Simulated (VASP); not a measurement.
# GaAs (R3m) in VASP: notebook, part 2 of 2

VASP 6.6.1. The steps go on from the part before.

**4. Single point, PBE (epitaxial 111 strain +3.0%)**

INCAR

```
SYSTEM = GaAs
PREC     = Accurate       ! precision mode
ENCUT    = 520            ! plane-wave cutoff, eV
EDIFF    = 1E-7           ! SCF threshold, eV
ISMEAR   = -1             ! smearing method
SIGMA    = 0.02           ! smearing width, eV
LREAL    = .False.        ! projectors in reciprocal space
LASPH    = .True.         ! aspherical terms in the spheres
NELM     = 60             ! most SCF steps
ALGO     = Normal         ! electronic algorithm
ISIF     = 2              ! what is computed and relaxed
LWAVE    = .False.        ! write WAVECAR
LCHARG   = .True.         ! write CHGCAR
GGA      = PE             ! functional
LELF     = .True.         ! ELF
LVHAR    = .True.       
NBANDS   = 16             ! bands
```

KPOINTS

```
Automatic mesh
0
Gamma
  8 8 8
  0 0 0
```

POSCAR

```
GaAs
1.0
   -0.0794366462      2.8386410021      2.8386410021
    2.8386410021     -0.0794366462      2.8386410021
    2.8386410021      2.8386410021     -0.0794366462
Ga As
1 1
Direct
   -0.0017110501     -0.0017110501     -0.0017110501
    0.2517110501      0.2517110501      0.2517110501
```

Potentials or basis: VASP PAW PBE potentials, release 64 (Ga_d, As).

The run is started by

```sh
cat potpaw_PBE.64/Ga_d/POTCAR potpaw_PBE.64/As/POTCAR > POTCAR
mpirun -np 1 vasp_std > vasp.out
```

OUTCAR:

```text
SYSTEM = GaAs
   PREC = Accurate
   ENCUT = 520
   EDIFF = 1E-7
   ISMEAR = -1
   LREAL = .False.
   LASPH = .True.
   NELM = 60
   ISIF = 2
   GGA = PE

 ion  position               nearest neighbor table
   1  0.998  0.998  0.998-   2 2.46   2 2.51   2 2.51   2 2.51
   2  0.252  0.252  0.252-   1 2.46   1 2.51   1 2.51   1 2.51

  LATTYP: Found a trigonal (rhomboedric) cell.
 ALAT       =     4.0152304614
 COS(alpha) =     0.4718312119

  Lattice vectors:

 A1 = (  -0.0794366462,   2.8386410021,   2.8386410021)
 A2 = (   2.8386410021,  -0.0794366462,   2.8386410021)
 A3 = (   2.8386410021,   2.8386410021,  -0.0794366462)

Analysis of symmetry for initial positions (statically):
=====================================================================
 Subroutine PRICEL returns:
 Original cell was already a primitive cell.

 Routine SETGRP: Setting up the symmetry group for a
 trigonal (rhombohedral) supercell.

 Subroutine GETGRP returns: Found  6 space group operations
 (whereof  6 operations were pure point group operations)
[... 161 lines left out ...]

  energy without entropy =       -8.25447971  energy(sigma->0) =       -8.25448148

 E-fermi :   3.5679     XC(G=0):  -9.3497

 val. band max:        3.4517494871   @ k =   0.0000   0.0000   0.0000
 cond. band min:       3.6823733970   @ k =   0.0000   0.0000   0.0000
 fundamental gap:      0.2306239099
 Fermi energy:         3.5679332189

 k-point     1 :       0.0000    0.0000    0.0000
  band No.  band energies     occupation
      1     -11.2775      2.00000
      2     -11.2758      2.00000
      3     -11.2758      2.00000
      4     -11.2097      2.00000
      5     -11.2097      2.00000
      6      -8.9092      2.00000
[... 433 lines left out ...]
      3     -11.2615      2.00000
      4     -11.2126      2.00000
      5     -11.2064      2.00000
      6      -7.9296      2.00000
[... 8 lines left out ...]
     15      13.3133      0.00000
     16      14.4177      0.00000

 [... further k-points ...]

------------------------ aborting loop because EDIFF is reached ----------------------------------------

  FORCE on cell =-STRESS in cart. coord.  units (eV):
  Direction    XX          YY          ZZ          XY          YZ          ZX
  --------------------------------------------------------------------------------------
  -------------------------------------------------------------------------------------
  Total       -0.0226485     -0.0226485     -0.0226485      0.4177591      0.4177591      0.4177591
  in kB       -0.7612646     -0.7612646     -0.7612646     14.0417716     14.0417716     14.0417716
  external PRESSURE =      -0.7612646 kB  Pullay stress =       0.0000000 kB

 VOLUME and BASIS-vectors are now :
 -----------------------------------------------------------------------------
  energy-cutoff  :      520.00
  volume of cell :       47.67
      direct lattice vectors                 reciprocal lattice vectors
    -0.079436646  2.838641002  2.838641002    -0.168914187  0.173777174  0.173777174
     2.838641002 -0.079436646  2.838641002     0.173777174 -0.168914187  0.173777174
     2.838641002  2.838641002 -0.079436646     0.173777174  0.173777174 -0.168914187

 POSITION                                       TOTAL-FORCE (eV/Angst)
 -----------------------------------------------------------------------------------
      5.58827      5.58827      5.58827        -0.023752     -0.023752     -0.023752
      1.40904      1.40904      1.40904         0.023752      0.023752      0.023752
 -----------------------------------------------------------------------------------
    total drift:                                0.000397      0.000397      0.000397

  FREE ENERGIE OF THE ION-ELECTRON SYSTEM (eV)
  ---------------------------------------------------
  free  energy   TOTEN  =        -8.2544832550 eV

  energy  without entropy=       -8.2544797098  energy(sigma->0) =       -8.25448148
```

OSZICAR:

```text
N       E                     dE             d eps       ncg     rms          rms(c)
DAV:   1     0.837053599750E+02    0.83705E+02   -0.89081E+03  2104   0.154E+03
DAV:   2    -0.170008255013E+01   -0.85405E+02   -0.81474E+02  2424   0.310E+02
DAV:   3    -0.830017140881E+01   -0.66001E+01   -0.65676E+01  2448   0.661E+01
DAV:   4    -0.840499505392E+01   -0.10482E+00   -0.10481E+00  2632   0.935E+00
DAV:   5    -0.840651063330E+01   -0.15156E-02   -0.15156E-02  2544   0.100E+00    0.275E+00
DAV:   6    -0.826998433826E+01    0.13653E+00   -0.21382E-01  3192   0.751E+00    0.165E+00
DAV:   7    -0.825307057296E+01    0.16914E-01   -0.58709E-02  2528   0.167E+00    0.555E-01
DAV:   8    -0.825395456934E+01   -0.88400E-03   -0.98990E-03  2456   0.110E+00    0.958E-02
DAV:   9    -0.825436188638E+01   -0.40732E-03   -0.94171E-04  2536   0.377E-01    0.526E-02
DAV:  10    -0.825442914630E+01   -0.67260E-04   -0.70589E-05  2728   0.767E-02    0.283E-02
DAV:  11    -0.825448253520E+01   -0.53389E-04   -0.74870E-05  2304   0.648E-02    0.318E-03
DAV:  12    -0.825448297110E+01   -0.43590E-06   -0.16343E-06  2688   0.167E-02    0.142E-03
DAV:  13    -0.825448326540E+01   -0.29429E-06   -0.54582E-07  2480   0.472E-03    0.577E-04
DAV:  14    -0.825448325504E+01    0.10356E-07   -0.16572E-08  2008   0.111E-03
   1 F= -.82544833E+01 E0= -.82544815E+01  d E =-.354523E-05
```

Run time: 93 s. Hardware: 1 thread of Intel Xeon 8259CL, shared host; peak memory 0.2 GiB.

What came out:

* Free energy: -8.2545 eV
* Pressure: -0.1 GPa
* Largest force: 0.041 eV/Å
* Band gap on the k mesh: 0.23 eV

Forces in eV/Å, atoms in the order of the input:
```
Ga  -0.024 -0.024 -0.024
As   0.024  0.024  0.024
```

Caveat: the cell differs from its parent crystal (epitaxial 111 strain +3.0%). A k mesh can miss the band edges.

**5. Single point, r2SCAN (epitaxial 111 strain -3.0%)**

POSCAR

```
GaAs
1.0
    0.0825090147      2.8306015573      2.8306015573
    2.8306015573      0.0825090147      2.8306015573
    2.8306015573      2.8306015573      0.0825090147
Ga As
1 1
Direct
    0.0020580243      0.0020580243      0.0020580243
    0.2479419757      0.2479419757      0.2479419757
```

INCAR.step1

```
SYSTEM = GaAs
PREC = Accurate
ENCUT = 520
ISMEAR = 0
SIGMA = 0.01
LREAL = .False.
LASPH = .True.
NELM = 100
NBANDS = 16
GGA = PE
ALGO = Normal
EDIFF = 1E-4
LWAVE = .True.
LCHARG = .False.
```

INCAR.step2

```
SYSTEM = GaAs
PREC = Accurate
ENCUT = 520
EDIFF = 1E-7
ISMEAR = 0
SIGMA = 0.01
LREAL = .False.
LASPH = .True.
NELM = 100
ALGO = Normal
ISIF = 2
LWAVE = .False.
LCHARG = .True.
METAGGA = R2SCAN
LMIXTAU = .True.
LELF = .True.
LVHAR = .True.
NBANDS = 16
ISTART = 1
```

KPOINTS is that of step 4.

The run is started by

```sh
cat potpaw_PBE.64/Ga_d/POTCAR potpaw_PBE.64/As/POTCAR > POTCAR
cp INCAR.step1 INCAR
mpirun -np 1 vasp_std > vasp.out
cp INCAR.step2 INCAR
mpirun -np 1 vasp_std > vasp.out
```

Wall time 6.2 min (1 thread of Intel Xeon 8259CL, shared host); peak memory 0.2 GiB.

Results (log left out):

```yaml
Free_energy: -27.0045 eV
Pressure: 4.0 GPa
Band_gap_on_the_k_mesh: 1.09 eV
```

Forces on the atoms (eV/Å):
```
Ga  -0.001 -0.001 -0.001
As   0.001  0.001  0.001
```

Stress tensor (GPa, compression positive):
```
 3.97 -1.94 -1.94
-1.94  3.97 -1.94
-1.94 -1.94  3.97
```

Levels at points of the mesh, in eV from the valence-band top:
| k point | band 6 | band 7 | band 8 | band 9 | band 10 | band 11 | band 12 | band 13 |
| --- | --- | --- | --- | --- | --- | --- | --- | --- |
| (0.00, 0.00, 0.00) | -13.66 | -0.43 | 0.00 | 0.00 | 1.09 | 3.70 | 4.08 | 4.08 |
| (0.50, 0.00, 0.00) | -11.61 | -7.16 | -1.57 | -1.35 | 1.18 | 4.72 | 4.86 | 8.11 |
| (0.50, 0.50, 0.00) | -10.84 | -7.33 | -3.24 | -2.88 | 1.38 | 1.95 | 10.89 | 10.92 |
| (0.50, 0.50, 0.50) | -11.86 | -7.29 | -1.15 | -1.15 | 1.83 | 5.09 | 5.09 | 8.46 |

Caveat: the cell differs from its parent crystal (epitaxial 111 strain -3.0%); the cell stands under pressure; the PAW data sets were made with another functional, which shifts forces and pressure a little.

**6. The runs side by side**

```tsv
level	cell	smearing	gap on the mesh (eV)	pressure (GPa)	largest force (eV/Å)
PBE	a = 4.009 Å, angles 60.6°, 2 atoms	fermi-dirac 0.02 eV	0.29	1.8	0.01
PBE	a = 4.012 Å, angles 61.2°, 2 atoms	fermi-dirac 0.02 eV	0.17	0.8	0.03
PBE	a = 4.015 Å, angles 61.8°, 2 atoms	fermi-dirac 0.02 eV	0.23	-0.1	0.04
r2SCAN	a = 4.004 Å, angles 58.1°, 2 atoms	gaussian 0.01 eV	1.09	4.0	-
```

Alike in all rows: task single point; potentials or basis VASP PAW PBE potentials, release 64 (Ga_d, As); no spin polarisation; k mesh 8 × 8 × 8; cutoff (eV) 520.

Caveats: the cell stands under pressure (at least some runs); the PAW data sets were made with another functional, which shifts forces and pressure a little (at least some runs).

Total energies depend on the potentials used, so only differences within one code and one set of settings carry meaning.
